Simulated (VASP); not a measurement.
# Al2InAs3 (I-4m2) in VASP: a series of runs

The runs below take Al2InAs3 through single point, relaxation of cell and atoms, with PBE.

All numbers are computed with VASP 6.6.1; they aren't measurements. Logs are shortened: lines on timing, memory, paths and dates and some standing lists are left out, and cuts for length are marked.

## Step 1: The cell of the first run

Symmetry: I-4m2, No. 119, tetragonal system. The conventional cell has a = 3.926 Å, b = 3.926 Å, c = 16.656 Å, α = 90.00°, β = 90.00°, γ = 90.00°. Within 3.2 Å of Al (site symmetry 2mm) lie 4 As at 2.40 Å. Within 3.2 Å of In (site symmetry -4m2) lie 4 As at 2.40 Å. As (site symmetry 2mm) has 2 In at 2.40 Å and 2 Al at 2.40 Å within 3.2 Å. Within 3.2 Å of As (site symmetry -4m2) lie 4 Al at 2.40 Å.

## Step 2: Single point, PBE

File INCAR:

```
SYSTEM = Al2InAs3
PREC = Accurate ; ENCUT = 520
EDIFF = 1E-6 ; ISMEAR = 0
SIGMA = 0.1 ; LREAL = .FALSE.
LASPH = .TRUE. ; NELM = 100
ALGO = Normal ; ISIF = 2
LWAVE = .FALSE. ; LCHARG = .FALSE.
GGA = PE ; NBANDS = 26
```

File KPOINTS:

```
regular mesh
0
G
  6 6 6
  0 0 0
```

File POSCAR:

```
Al2InAs3
1.0
   -1.9629459000      1.9629459000      8.3280741300
    1.9629459000     -1.9629459000      8.3280741300
    1.9629459000      1.9629459000     -8.3280741300
Al In As
2 1 3
Direct
    0.8333333300      0.8333333300      0.0000000000
    0.1666666700      0.1666666700      0.0000000000
    0.5000000000      0.5000000000      0.0000000000
    0.4166666700      0.9166666700      0.5000000000
    0.0833333300      0.5833333300      0.5000000000
    0.7500000000      0.2500000000      0.5000000000
```

Potentials or basis: VASP PAW PBE potentials, release 64 (Al, In_d, As).

Launch:

```console
> cat potpaw_PBE.64/Al/POTCAR potpaw_PBE.64/In_d/POTCAR potpaw_PBE.64/As/POTCAR > POTCAR
> mpirun -np 1 vasp_std > vasp.out
```

OUTCAR:

```text
SYSTEM = Al2InAs3
   PREC = Accurate
   ENCUT = 520
   EDIFF = 1E-6
   ISMEAR = 0
   LREAL = .FALSE.
   LASPH = .TRUE.
   NELM = 100
   ISIF = 2
   GGA = PE

 ion  position               nearest neighbor table
   1  0.833  0.833  0.000-   6 2.40   6 2.40   4 2.40   4 2.40
   2  0.167  0.167  0.000-   6 2.40   6 2.40   5 2.40   5 2.40
   3  0.500  0.500  0.000-   5 2.40   4 2.40   5 2.40   4 2.40
   4  0.417  0.917  0.500-   3 2.40   3 2.40   1 2.40   1 2.40
   5  0.083  0.583  0.500-   3 2.40   3 2.40   2 2.40   2 2.40
   6  0.750  0.250  0.500-   1 2.40   2 2.40   1 2.40   2 2.40

  LATTYP: Found a body centered tetragonal cell.
 ALAT       =     3.9258918000
 C/A-ratio  =     4.2426406810

  Lattice vectors:

 A1 = (  -1.9629459000,   1.9629459000,   8.3280741300)
 A2 = (   1.9629459000,  -1.9629459000,   8.3280741300)
 A3 = (   1.9629459000,   1.9629459000,  -8.3280741300)

Analysis of symmetry for initial positions (statically):
=====================================================================
 Subroutine PRICEL returns:
 Original cell was already a primitive cell.

 Routine SETGRP: Setting up the symmetry group for a
 body centered tetragonal supercell.

 Subroutine GETGRP returns: Found  8 space group operations
 (whereof  8 operations were pure point group operations)
 out of a pool of 16 trial point group operations.

The static configuration has the point symmetry D_2d.

Analysis of symmetry for dynamics (positions and initial velocities):
=====================================================================
 Subroutine PRICEL returns:
 Original cell was already a primitive cell.

 Routine SETGRP: Setting up the symmetry group for a
 body centered tetragonal supercell.

 Subroutine GETGRP returns: Found  8 space group operations
 (whereof  8 operations were pure point group operations)
 out of a pool of 16 trial point group operations.

The dynamic configuration has the point symmetry D_2d.

 Subroutine INISYM returns: Found  8 space group operations
 (whereof  8 operations are pure point group operations),
 and found     1 'primitive' translations

----------------------------------------------------------------------------------------

                                     Primitive cell

  volume of cell :     128.3575

  direct lattice vectors                    reciprocal lattice vectors
    -1.962945900  1.962945900  8.328074130     0.000000000  0.254719195  0.060037890
     1.962945900 -1.962945900  8.328074130     0.254719195  0.000000000  0.060037890
     1.962945900  1.962945900 -8.328074130     0.254719195  0.254719195  0.000000000

  length of vectors
     8.778560926  8.778560926  8.778560926     0.261699096  0.261699096  0.360227341

  position of ions in fractional coordinates (direct lattice)
     0.833333330  0.833333330  0.000000000
     0.166666670  0.166666670  0.000000000
     0.500000000  0.500000000  0.000000000
     0.416666670  0.916666670  0.500000000
     0.083333330  0.583333330  0.500000000
     0.750000000  0.250000000  0.500000000

  ion indices of the primitive-cell ions
   primitive index   ion index
                 1           1
                 2           2
                 3           3
                 4           4
                 5           5
                 6           6

----------------------------------------------------------------------------------------

 KPOINTS: regular mesh

Automatic generation of k-mesh.
 Grid dimensions read from file:
 generate k-points for:    6    6    6

 Generating k-lattice:

  Cartesian coordinates                     Fractional coordinates (reciprocal lattice)
     0.000000000  0.042453199  0.010006315     0.166666667 -0.000000000  0.000000000
     0.042453199  0.000000000  0.010006315    -0.000000000  0.166666667  0.000000000
     0.042453199  0.042453199  0.000000000     0.000000000  0.000000000  0.166666667

  Length of vectors
     0.043616516  0.043616516  0.060037890

  Shift w.r.t. Gamma in fractional coordinates (k-lattice)
     0.000000000  0.000000000  0.000000000

 Subroutine IBZKPT returns following result:
 ===========================================

 Found     30 irreducible k-points:

 Following reciprocal coordinates:
            Coordinates               Weight
  0.000000  0.000000  0.000000      1.000000
  0.166667  0.000000  0.000000      8.000000
  0.333333  0.000000  0.000000      8.000000
  0.500000  0.000000 -0.000000      4.000000
  0.166667  0.166667 -0.000000      8.000000
  0.333333  0.166667 -0.000000     16.000000
[... 16 lines left out ...]
 -0.333333 -0.333333  0.166667      8.000000
 -0.166667 -0.333333  0.166667      8.000000
 [... further k-points ...]
   k-points           NKPTS =     30   k-points in BZ     NKDIM =     30   number of bands    NBANDS=     26
   number of dos      NEDOS =    301   number of ions     NIONS =      6
   total plane-waves  NPLWV = 343000
   dimension x,y,z NGX =    70 NGY =   70 NGZ =   70
   dimension x,y,z NGXF=   140 NGYF=  140 NGZF=  140
   ions per type =               2   1   3
   NGX,Y,Z   is equivalent  to a cutoff of  13.26, 13.26, 13.26 a.u.
   NGXF,Y,Z  is equivalent  to a cutoff of  26.51, 26.51, 26.51 a.u.
 SYSTEM =  Al2InAs3
   PREC   = accura    normal or accurate (medium, high low for compatibility)
   ISTART =      0    job   : 0-new  1-cont  2-samecut
   ICHARG =      2    charge: 1-file 2-atom 10-const
   ISPIN  =      1    spin polarized calculation?
   LNONCOLLINEAR =      F non collinear calculations
   LSORBIT =      F    spin-orbit coupling
   LASPH  =      T    aspherical Exc in radial PAW
   ENCUT  =  520.0 eV  38.22 Ry    6.18 a.u.  16.32 16.32 16.32*2*pi/ulx,y,z
   NELM   =    100;   NELMIN=  2; NELMDL= -5     # of ELM steps
   EDIFF  = 0.1E-05   stopping-criterion for ELM
   LREAL  =      F    real-space projection
   EDIFFG = 0.1E-04   stopping-criterion for IOM
   NSW    =      0    number of steps for IOM
   IBRION =     -1    ionic relax: 0-MD 1-quasi-New 2-CG
   NFREE  =      0    steps in history (QN), initial steepest desc. (CG)
   ISIF   =      2    stress and relaxation
   ISYM   =      2    0-nonsym 1-usesym 2-fastsym
   POTIM  = 0.5000    time-step for ionic-motion
   TEBEG  =    0.0;   TEEND  =   0.0 temperature during run
   PSTRESS=    0.0 pullay stress
   NELECT =      34.0000    total number of electrons
   NUPDOWN=      -1.0000    fix difference up-down
   EMIN   =  10.00;   EMAX   =-10.00  energy-range for DOS
   EFERMI =   0.00;   METHOD = LEGACY
   ISMEAR =     0;   SIGMA  =   0.10  broadening in eV -4-tet -1-fermi 0-gaus
   EFERMI_NEDOS =   21; number of points for ismear=-14 and -15
   IALGO  =     38    algorithm
   IMIX   =      4    mixing-type and parameters
     AMIX     =   0.40;   BMIX     =  1.00
     AMIX_MAG =   1.60;   BMIX_MAG =  1.00
  volume/ion in A,a.u.               =      21.39       144.37
  Fermi-wavevector in a.u.,A,eV,Ry     =   1.051382  1.986825 15.039949  1.105405
  Thomas-Fermi vector in A             =   2.186423
   LORBIT       =      0    0 simple, 1 ext, 2 COOP (PROOUT), +10 PAW based schemes
   GGA     = PE    functional components
   LHFCALC =     F    Hartree Fock is set to
   AEXX    =    0.0000 exact exchange contribution
   IVDW    =     0    specifies the selected vdW correction
   LEPSILON=     F    determine dielectric tensor
   LRPA    =     F    only Hartree local field effects (RPA)
 non-spin polarized calculation
 Gauss-broadening in eV      SIGMA  =   0.10
  energy-cutoff  :      520.00
  volume of cell :      128.36
 maximum number of plane-waves:      3486
 NGX is ok and might be reduce to    70

 number of electron      34.0000002 magnetization

 Free energy of the ion-electron system (eV)
  ---------------------------------------------------
  ext. energy  EPLUGINS =         0.00000000
  ---------------------------------------------------
  free energy    TOTEN  =       -25.03078082 eV

  energy without entropy =      -25.03078082  energy(sigma->0) =      -25.03078082

 E-fermi :   5.8806     XC(G=0):  -9.6035

 val. band max:        5.4566789087   @ k =   0.0000   0.0000   0.0000
 cond. band min:       6.6447082335   @ k =   0.5000   0.5000  -0.0000
 fundamental gap:      1.1880293247
 Fermi energy:         5.8805517697

 k-point     1 :       0.0000    0.0000    0.0000
  band No.  band energies     occupation
      1      -9.4904      2.00000
      2      -9.1707      2.00000
      3      -9.1707      2.00000
      4      -9.0438      2.00000
      5      -8.9681      2.00000
      6      -7.3766      2.00000
[... 18 lines left out ...]
     25       9.7002      0.00000
     26      13.8295      0.00000

 k-point     2 :       0.1667    0.0000    0.0000
  band No.  band energies     occupation
      1      -9.4699      2.00000
      2      -9.2189      2.00000
      3      -9.1687      2.00000
      4      -9.0308      2.00000
      5      -8.9779      2.00000
      6      -7.1275      2.00000
[... 18 lines left out ...]
     25      10.6301      0.00000
     26      11.7028      0.00000

 k-point     3 :       0.3333    0.0000    0.0000
  band No.  band energies     occupation
      1      -9.4348      2.00000
      2      -9.2984      2.00000
      3      -9.1645      2.00000
      4      -9.0066      2.00000
      5      -8.9976      2.00000
      6      -6.4557      2.00000
[... 18 lines left out ...]
     25      10.9996      0.00000
     26      11.6925      0.00000

 k-point     4 :       0.5000    0.0000   -0.0000
  band No.  band energies     occupation
      1      -9.4233      2.00000
      2      -9.3290      2.00000
      3      -9.1624      2.00000
      4      -9.0074      2.00000
      5      -8.9941      2.00000
      6      -5.7406      2.00000
[... 18 lines left out ...]
     25      10.6771      0.00000
     26      11.2309      0.00000
[... 496 lines left out ...]
      1      -9.4352      2.00000
      2      -9.2982      2.00000
      3      -9.1645      2.00000
      4      -9.0064      2.00000
      5      -8.9976      2.00000
      6      -6.3688      2.00000
[... 18 lines left out ...]
     25      11.6365      0.00000
     26      12.3985      0.00000

 k-point    23 :      -0.3333   -0.3333    0.1667
  band No.  band energies     occupation
      1      -9.4518      2.00000
      2      -9.2433      2.00000
      3      -9.1757      2.00000
      4      -9.0221      2.00000
      5      -8.9889      2.00000
      6      -6.7680      2.00000
[... 18 lines left out ...]
     25      11.0672      0.00000
     26      11.1583      0.00000

 k-point    24 :      -0.1667   -0.3333    0.1667
  band No.  band energies     occupation
      1      -9.4706      2.00000
      2      -9.2188      2.00000
      3      -9.1687      2.00000
      4      -9.0307      2.00000
      5      -8.9779      2.00000
      6      -7.0528      2.00000
[... 18 lines left out ...]
     25      10.6959      0.00000
     26      11.0905      0.00000

 [... further k-points ...]
[... 5 lines left out ...]
  --------------------------------------------------------------------------------------
  -------------------------------------------------------------------------------------
  Total       13.2535616     13.2535616     13.0504122      0.0000000      0.0000000      0.0000000
  in kB      165.4329250    165.4329250    162.8971836      0.0000000      0.0000000      0.0000000
  external PRESSURE =     164.5876778 kB  Pullay stress =       0.0000000 kB

 VOLUME and BASIS-vectors are now :
 -----------------------------------------------------------------------------
  energy-cutoff  :      520.00
  volume of cell :      128.36
      direct lattice vectors                 reciprocal lattice vectors
    -1.962945900  1.962945900  8.328074130     0.000000000  0.254719195  0.060037890
     1.962945900 -1.962945900  8.328074130     0.254719195  0.000000000  0.060037890
     1.962945900  1.962945900 -8.328074130     0.254719195  0.254719195  0.000000000

 POSITION                                       TOTAL-FORCE (eV/Angst)
 -----------------------------------------------------------------------------------
      0.00000      0.00000     13.88012        -0.000000     -0.000000     -0.063838
      0.00000      0.00000      2.77602         0.000000      0.000000      0.063838
      0.00000      0.00000      8.32807        -0.000000     -0.000000     -0.000000
      1.96295      0.00000      6.94006         0.000000      0.000000     -2.329697
      1.96295      0.00000      1.38801        -0.000000     -0.000000      2.329697
      0.00000      1.96295      4.16404        -0.000000     -0.000000     -0.000000
 -----------------------------------------------------------------------------------
    total drift:                               -0.000000      0.000000      0.000000

  FREE ENERGIE OF THE ION-ELECTRON SYSTEM (eV)
  ---------------------------------------------------
  free  energy   TOTEN  =       -25.0307808244 eV

  energy  without entropy=      -25.0307808244  energy(sigma->0) =      -25.03078082
```

Run time: 5.7 min. Hardware: 1 thread of AMD EPYC 9R45 (Zen 5), shared host; peak memory 0.65 GiB.

Results:

* Free energy: -25.0308 eV
* Pressure: 16.5 GPa
* Largest force: 2.330 eV/Å
* Band gap on the k mesh: 1.19 eV (least direct gap 1.57 eV)

Forces in eV/Å, atoms in the order of the input:
```
Al   0.000  0.000 -0.064
Al   0.000  0.000  0.064
In   0.000  0.000  0.000
As   0.000  0.000 -2.330
As   0.000  0.000  2.330
As   0.000  0.000  0.000
```

Stress tensor (GPa, compression positive):
```
16.54  0.00  0.00
 0.00 16.54  0.00
 0.00  0.00 16.29
```

Caveat: the cell stands under pressure; spin-orbit coupling is left out, which moves the levels of the heavy elements; forces of over 1 eV/Å act on the atoms, so gaps and moduli don't describe the material at rest.

[end of part 1 of 3]
